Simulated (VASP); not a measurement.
# Sn25O48 (a cell with a defect) in VASP: notebook, part 3 of 3

VASP 6.6.1. Earlier steps stand in the parts before.

### Step 5. Single point, PBEsol

Contents of INCAR:

```
  PREC = Accurate
  ENCUT = 520
  EDIFF = 1E-7
  ISMEAR = -1
  SIGMA = 0.05
  LREAL = Auto
  LASPH = True
  NELM = 100
  ALGO = Normal
  ISIF = 2
  LWAVE = False
  LCHARG = False
  GGA = PS
  NBANDS = 361
  NELECT = 634.0
  ISYM = 0
  NCORE = 4
```

Contents of KPOINTS:

```
Automatic mesh
0
Gamma
  1 1 1
  0.25 0.25 0.25
```

Contents of POSCAR:

```
Sn25O48
1.0
    9.5380920000      0.0000000000      0.0000000000
    0.0000000000      9.5380920000      0.0000000000
    0.0000000000      0.0000000000      9.6363030000
Sn O
25 48
Direct
    0.9797910000      0.0082260000      0.0069560000
    0.0042680000      0.0029180000      0.3340160000
    0.9797700000      0.0081620000      0.6610380000
    0.9929370000      0.5047410000      0.0055640000
    0.0093190000      0.4993050000      0.3340120000
    0.9928850000      0.5047070000      0.6624590000
    0.5246870000      0.0014810000      0.0070290000
    0.5001540000      0.0066540000      0.3340680000
    0.5246780000      0.0014030000      0.6611420000
    0.5116290000      0.5048990000      0.0056490000
    0.4950670000      0.5102790000      0.3340660000
    0.5115700000      0.5048700000      0.6624870000
    0.2545850000      0.2503260000      0.1687320000
    0.2546080000      0.2503070000      0.4993530000
    0.2521890000      0.0050220000      0.8340400000
    0.2497660000      0.7592360000      0.1687240000
    0.2497880000      0.7592180000      0.4993600000
    0.2411740000      0.7075440000      0.8339830000
    0.7513820000      0.2599930000      0.1713520000
    0.7513290000      0.2599680000      0.4967470000
    0.7514570000      0.2588390000      0.8340350000
    0.7530890000      0.7496360000      0.1713220000
    0.7530370000      0.7496040000      0.4967440000
    0.7530960000      0.7508540000      0.8340480000
    0.2635970000      0.3024880000      0.8341030000
    0.1678510000      0.1466620000      0.9794770000
    0.1636130000      0.1491340000      0.3340390000
    0.1678260000      0.1464890000      0.6886560000
    0.1533540000      0.6512480000      0.0103740000
    0.1578550000      0.6568690000      0.3340200000
    0.1531860000      0.6512850000      0.6576280000
    0.6669940000      0.1551700000      0.0029000000
    0.6551040000      0.1562240000      0.3340280000
    0.6670730000      0.1550520000      0.6652140000
    0.6594540000      0.6557390000      0.0004940000
    0.6559780000      0.6535220000      0.3340030000
    0.6593310000      0.6558030000      0.6676080000
    0.3513510000      0.3582960000      0.0106640000
    0.3465010000      0.3527210000      0.3340640000
    0.3511710000      0.3583500000      0.6574990000
    0.3365740000      0.8632710000      0.9793430000
    0.3408930000      0.8603340000      0.3340470000
    0.3365490000      0.8630910000      0.6886820000
    0.8449600000      0.3539740000      0.0005350000
    0.8484260000      0.3561070000      0.3340770000
    0.8448430000      0.3540340000      0.6675310000
    0.8374680000      0.8545200000      0.0028870000
    0.8493680000      0.8533330000      0.3340560000
    0.8375430000      0.8544070000      0.6651640000
    0.0958340000      0.3965040000      0.1633140000
    0.0958620000      0.3965010000      0.5047310000
    0.0985770000      0.4248050000      0.8340190000
    0.0968270000      0.9117140000      0.1604580000
    0.0968250000      0.9116850000      0.5075800000
    0.0787870000      0.8908160000      0.8340010000
    0.5956220000      0.4075270000      0.1719530000
    0.5954910000      0.4074380000      0.4961870000
    0.5939900000      0.4023700000      0.8340460000
    0.5949650000      0.8980900000      0.1728320000
    0.5949680000      0.8980700000      0.4952860000
    0.5987870000      0.9039600000      0.8340850000
    0.4076690000      0.0979270000      0.1604790000
    0.4076740000      0.0978990000      0.5076540000
    0.4257430000      0.1189640000      0.8340780000
    0.4084550000      0.6130200000      0.1633030000
    0.4084950000      0.6130310000      0.5048050000
    0.4053160000      0.5839170000      0.8340620000
    0.9095690000      0.1116170000      0.1728000000
    0.9095770000      0.1116130000      0.4952440000
    0.9056300000      0.1056140000      0.8340040000
    0.9089560000      0.6021920000      0.1718550000
    0.9088230000      0.6020920000      0.4961680000
    0.9105610000      0.6072840000      0.8340290000
```

Run with:

```sh
$ cat potpaw_PBE.64/Sn_d/POTCAR potpaw_PBE.64/O/POTCAR > POTCAR
$ mpirun -np 4 vasp_std > vasp.out
```

It took 17 min on 4 MPI ranks of Oxide Virtual Turin-like, shared host; peak memory 0.38 GiB.

It converged, with:

```
Free energy   : -508.3415 eV
Largest force : 0.053 eV/Å
```

Forces on the atoms (eV/Å):
```
Sn   0.000  0.020  0.009
Sn   0.002  0.006  0.010
Sn   0.003  0.026  0.004
Sn   0.001 -0.002 -0.013
Sn  -0.010  0.011  0.006
Sn   0.003  0.001  0.006
Sn  -0.010 -0.009  0.001
Sn   0.008 -0.003 -0.001
Sn  -0.006 -0.003 -0.007
Sn  -0.001 -0.009  0.003
Sn  -0.024 -0.011  0.000
Sn   0.001 -0.004  0.006
Sn   0.017  0.022  0.008
Sn   0.012  0.026 -0.003
Sn   0.000 -0.002  0.007
Sn  -0.007 -0.028  0.002
Sn  -0.015 -0.028 -0.007
Sn  -0.001 -0.026  0.002
Sn   0.010  0.012 -0.003
Sn   0.009  0.008 -0.010
Sn  -0.012 -0.001  0.004
Sn   0.002 -0.011  0.008
Sn   0.002 -0.015 -0.007
Sn   0.015 -0.007 -0.001
Sn   0.003  0.009 -0.004
O   -0.012  0.004  0.015
O   -0.012 -0.024  0.001
O   -0.010  0.015 -0.024
O   -0.008  0.004  0.011
O   -0.010 -0.017  0.003
O    0.000  0.004 -0.009
O    0.008  0.001 -0.011
O   -0.020 -0.021  0.003
O    0.005 -0.002  0.008
O   -0.005  0.005 -0.003
O   -0.019 -0.010  0.003
O   -0.003  0.004  0.006
O    0.000 -0.006  0.000
O    0.014  0.015 -0.001
O    0.010 -0.004 -0.007
O    0.014 -0.018  0.025
O    0.012  0.026 -0.001
O    0.016 -0.003 -0.021
O    0.000 -0.001 -0.002
O    0.013  0.012 -0.002
O    0.002 -0.003  0.005
O   -0.008  0.001 -0.008
O    0.019  0.018  0.000
O   -0.011  0.000  0.010
O    0.019 -0.022 -0.017
O    0.016 -0.019  0.015
O   -0.016  0.020  0.000
O    0.025 -0.011 -0.021
O    0.026 -0.011  0.012
O   -0.024 -0.046  0.005
O    0.013 -0.016  0.004
O    0.017 -0.017 -0.008
O   -0.009 -0.013  0.002
O    0.011 -0.025  0.010
O    0.007 -0.019 -0.010
O   -0.009 -0.004 -0.003
O   -0.029  0.012 -0.012
O   -0.028  0.012  0.012
O    0.027  0.045 -0.005
O   -0.010  0.022 -0.013
O   -0.014  0.021  0.011
O    0.008  0.004 -0.001
O   -0.007  0.020  0.010
O   -0.009  0.019 -0.010
O    0.009  0.005  0.001
O   -0.016  0.018  0.001
O   -0.012  0.017 -0.003
O    0.008  0.011  0.000
```

Levels at points of the mesh, in eV from the Fermi level:
```
           k point  band 315  band 316  band 317  band 318  band 319  band 320
(0.25, 0.25, 0.25)     -1.30     -1.25     -0.98      0.98      2.36      2.49
```

Caveat: the cell carries a net charge on a neutralising background, which shifts energy and pressure; the cell is charged against a uniform background, so pressure and absolute levels hang on convention; the PAW data sets were made with another functional, which shifts forces and pressure a little; spin-orbit coupling is left out, which moves the levels of the heavy elements.
